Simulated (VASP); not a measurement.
# Pt (Im-3m) in VASP: elastic constants with PBEsol

Aim: the elastic constants of Pt with PBEsol.

All numbers are computed with VASP 6.6.1; they aren't measurements. Logs are shortened: lines on timing, memory, paths and dates and some standing lists are left out, and cuts for length are marked.

## 1. The cell of the first run

The structure is cubic, space group Im-3m (No. 229). Conventional cell: a = 3.168 Å, b = 3.168 Å, c = 3.168 Å, α = 90.00°, β = 90.00°, γ = 90.00°. Pt (site symmetry m-3m) has 14 Pt at 2.74 to 3.17 Å within 3.6 Å.

This isn't the form of Pt at room conditions, which is fcc.

## 2. Elastic constants, PBEsol

INCAR

```
ALGO = Normal
EDIFF = 1E-8
ENCUT = 600
GGA = PS
IBRION = 6
ISIF = 3
ISMEAR = -1
LASPH = T
LCHARG = F
LREAL = F
LWAVE = F
NELM = 80
NFREE = 2
NSW = 1
POTIM = 0.015
PREC = Accurate
SIGMA = 0.1
```

KPOINTS

```
k-points
0
Gamma
  19 19 19
```

POSCAR

```
Pt
1.0
   -1.5842200000      1.5842200000      1.5842200000
    1.5842200000     -1.5842200000      1.5842200000
    1.5842200000      1.5842200000     -1.5842200000
Pt
1
Direct
    0.0000000000      0.0000000000      0.0000000000
```

Potentials or basis: VASP PAW PBE potentials, release 64 (Pt).

Run with:

```bash
$ cat potpaw_PBE.64/Pt/POTCAR > POTCAR
$ mpirun -np 1 vasp_std > vasp.out
```

OUTCAR:

```text
EDIFF = 1E-8
   ENCUT = 600
   GGA = PS
   IBRION = 6
   ISIF = 3
   ISMEAR = -1
   LASPH = T
   LREAL = F
   NELM = 80
   NFREE = 2
   NSW = 1
   POTIM = 0.015
   PREC = Accurate

 ion  position               nearest neighbor table
   1  0.000  0.000  0.000-

  LATTYP: Found a body centered cubic cell.
 ALAT       =     3.1684400000

  Lattice vectors:

 A1 = (  -1.5842200000,   1.5842200000,   1.5842200000)
 A2 = (   1.5842200000,  -1.5842200000,   1.5842200000)
 A3 = (   1.5842200000,   1.5842200000,  -1.5842200000)

Analysis of symmetry for initial positions (statically):
=====================================================================
 Subroutine PRICEL returns:
 Original cell was already a primitive cell.

 Routine SETGRP: Setting up the symmetry group for a
 body centered cubic supercell.

 Subroutine GETGRP returns: Found 48 space group operations
 (whereof 48 operations were pure point group operations)
 out of a pool of 48 trial point group operations.

The static configuration has the point symmetry O_h .

Analysis of symmetry for dynamics (positions and initial velocities):
=====================================================================
 Subroutine PRICEL returns:
 Original cell was already a primitive cell.

 Routine SETGRP: Setting up the symmetry group for a
 body centered cubic supercell.

 Subroutine GETGRP returns: Found 48 space group operations
 (whereof 48 operations were pure point group operations)
 out of a pool of 48 trial point group operations.

The dynamic configuration has the point symmetry O_h .

 Subroutine INISYM returns: Found 48 space group operations
 (whereof 48 operations are pure point group operations),
 and found     1 'primitive' translations

----------------------------------------------------------------------------------------

[... 544 lines left out ...]

 number of electron       9.9999999 magnetization

------------------------ aborting loop because EDIFF is reached ----------------------------------------
[... 65 lines left out ...]
--------------------------------------- Ionic step       15  -------------------------------------------

 number of electron      10.0000000 magnetization

 Free energy of the ion-electron system (eV)
  ---------------------------------------------------
  ext. energy  EPLUGINS =         0.00000000
  ---------------------------------------------------
  free energy    TOTEN  =        -6.83932577 eV

  energy without entropy =       -6.79983981  energy(sigma->0) =       -6.81958279

 E-fermi :   9.9076     XC(G=0): -13.3083

 val. band max:        9.9050563580   @ k =  -0.4211  -0.4211   0.0526
 cond. band min:       9.9169965124   @ k =  -0.4737  -0.4737   0.4211
 fundamental gap:      0.0119401544
 Fermi energy:         9.9076276967

 k-point     1 :       0.0000    0.0000    0.0000
  band No.  band energies     occupation
      1       0.4060      2.00000
      2       6.4524      2.00000
      3       6.4524      2.00000
      4       6.4524      2.00000
      5       8.9385      1.99988
      6       8.9385      1.99988
      7      26.9877      0.00000
      8      26.9877      0.00000
      9      26.9877      0.00000
[... 304 lines left out ...]
  FREE ENERGIE OF THE ION-ELECTRON SYSTEM (eV)
  ---------------------------------------------------
  free  energy   TOTEN  =        -6.8393257662 eV

  energy  without entropy=       -6.7998398141  energy(sigma->0) =       -6.81958279

 INTERNAL STRAIN TENSORS FROM STRAINED CELLS
 ============================================

 INTERNAL STRAIN TENSOR FOR ION    1 for displacements in x,y,z  (eV/Angst):
          X           Y           Z          XY          YZ          ZX
  --------------------------------------------------------------------------------
  x     0.00000    -0.00000     0.00000    -0.00000    -0.00000     0.00000
  y     0.00000     0.00000    -0.00000     0.00000    -0.00000    -0.00000
  z     0.00000    -0.00000     0.00000    -0.00000     0.00000     0.00000

 INTERNAL STRAIN TENSORS FROM DISPLACED ATOMS
 ============================================

 INTERNAL STRAIN TENSOR FOR ION    1 for displacements in x,y,z  (eV/Angst):
          X           Y           Z          XY          YZ          ZX
  --------------------------------------------------------------------------------
  x     0.00000     0.00000     0.00000     0.00000     0.00000     0.00000
  y     0.00000     0.00000     0.00000     0.00000     0.00000     0.00000
  z     0.00000     0.00000     0.00000     0.00000     0.00000     0.00000

 Eigenvectors and eigenvalues of the dynamical matrix
 ----------------------------------------------------

   1 f/i=    0.000000 THz     0.000000 2PiTHz    0.000000 cm-1     0.000000 meV
             X         Y         Z           dx          dy          dz
      0.000000  0.000000  0.000000     1.000000    0.000000    0.000000

   2 f/i=    0.000000 THz     0.000000 2PiTHz    0.000000 cm-1     0.000000 meV
             X         Y         Z           dx          dy          dz
      0.000000  0.000000  0.000000     0.000000    1.000000    0.000000

   3 f/i=    0.000000 THz     0.000000 2PiTHz    0.000000 cm-1     0.000000 meV
             X         Y         Z           dx          dy          dz
      0.000000  0.000000  0.000000     0.000000    0.000000    1.000000

--------------------------------------------------------------------------------------------------------

 ELASTIC MODULI CONTR FROM IONIC RELAXATION (kBar)
 Direction    XX          YY          ZZ          XY          YZ          ZX
 --------------------------------------------------------------------------------
 XX           0.0000      0.0000      0.0000      0.0000      0.0000      0.0000
 YY           0.0000      0.0000      0.0000      0.0000      0.0000      0.0000
 ZZ           0.0000      0.0000      0.0000      0.0000      0.0000      0.0000
 XY           0.0000      0.0000      0.0000      0.0000      0.0000      0.0000
 YZ           0.0000      0.0000      0.0000      0.0000      0.0000      0.0000
 ZX           0.0000      0.0000      0.0000      0.0000      0.0000      0.0000
 --------------------------------------------------------------------------------

 TOTAL ELASTIC MODULI (kBar)
 Direction    XX          YY          ZZ          XY          YZ          ZX
 --------------------------------------------------------------------------------
 XX        1578.2903   2607.6012   2607.6012     -0.0000     -0.0000      0.0000
 YY        2607.6012   1578.2903   2607.6012     -0.0000      0.0000     -0.0000
 ZZ        2607.6012   2607.6012   1578.2903      0.0000     -0.0000      0.0000
 XY          -0.0000     -0.0000      0.0000   1363.8235      0.0000      0.0000
 YZ          -0.0000      0.0000     -0.0000      0.0000   1363.8235      0.0000
 ZX           0.0000     -0.0000      0.0000      0.0000      0.0000   1363.8235
 --------------------------------------------------------------------------------
```

stdout:

```text
POSCAR found type information on POSCAR Pt
 POSCAR found :  1 types and       1 ions
 scaLAPACK will be used
 -----------------------------------------------------------------------------
|                                                                             |
|                                                                             |
|     You enforced a specific xc type in the INCAR file but a different       |
|     I HOPE YOU KNOW WHAT YOU ARE DOING!                                     |
|                                                                             |
 -----------------------------------------------------------------------------

 LDA part: xc-table for (Slater+PW92), standard interpolation
 POSCAR, INCAR and KPOINTS ok, starting setup
 FFT: planning ... GRIDC
 FFT: planning ... GRID_SOFT
 FFT: planning ... GRID
 WAVECAR not read
 entering main loop
 Found     1 degrees of freedom:
 Adding 6 more for cell shape distortion
 Finite differences POTIM= 0.01500 DOF=   7
 bond charge predicted
 Finite differences progress:
 bond charge predicted
 Finite differences progress:
 bond charge predicted
 Finite differences progress:
 bond charge predicted
 Finite differences progress:
 bond charge predicted
 Finite differences progress:
 bond charge predicted
 Finite differences progress:
 bond charge predicted
 Finite differences progress:
 bond charge predicted
 Finite differences progress:
 bond charge predicted
 Finite differences progress:
 bond charge predicted
 Finite differences progress:
 bond charge predicted
 Finite differences progress:
 bond charge predicted
 Finite differences progress:
 bond charge predicted
 Finite differences progress:
 bond charge predicted
 Finite differences progress:
```

Run time: 16 min. Hardware: 1 thread of AMD EPYC 9R45 (Zen 5), shared host; peak memory 0.63 GiB.

What came out:

```yaml
Elastic_constants_C11_C12_C44: 147, 250, 136 GPa
Voigt_bulk_modulus: 216 GPa
```

Elastic tensor in Voigt notation (GPa, in the Cartesian axes of the cell as first typed):
```
147 250 250   0   0   0
250 147 250   0   0   0
250 250 147   0   0   0
  0   0   0 136   0   0
  0   0   0   0 136   0
  0   0   0   0   0 136
```

Clamped-ion elastic tensor (GPa):
```
147 250 250   0   0   0
250 147 250   0   0   0
250 250 147   0   0   0
  0   0   0 136   0   0
  0   0   0   0 136   0
  0   0   0   0   0 136
```

Note on the elastic constants: the cell is under a tension of 10.9 GPa (a pressure of −10.9 GPa), the mean of the first three numbers on the first "in kB" line of OUTCAR. With IBRION = 6, VASP's tables follow a convention in which the nine constants of the upper-left block (C11, C12, …, C33) lack the cell's pressure, while stability, moduli and sound speeds follow from the slopes of stress against strain, which include it. So 10.9 GPa was taken from those nine, and the others, such as C44, are unchanged. That makes C11 147 GPa in place of 158, and the Voigt bulk modulus 216 GPa in place of 226. The table in the OUTCAR excerpt is as VASP printed it.

Caveat: the cell is under stress, which shifts elastic constants; the elastic tensor has a negative eigenvalue, so either the cell is unstable as it stands or the mesh is too thin; the PAW data sets were made with another functional, which shifts forces and pressure a little; spin-orbit coupling is left out, which moves the levels of the heavy elements.
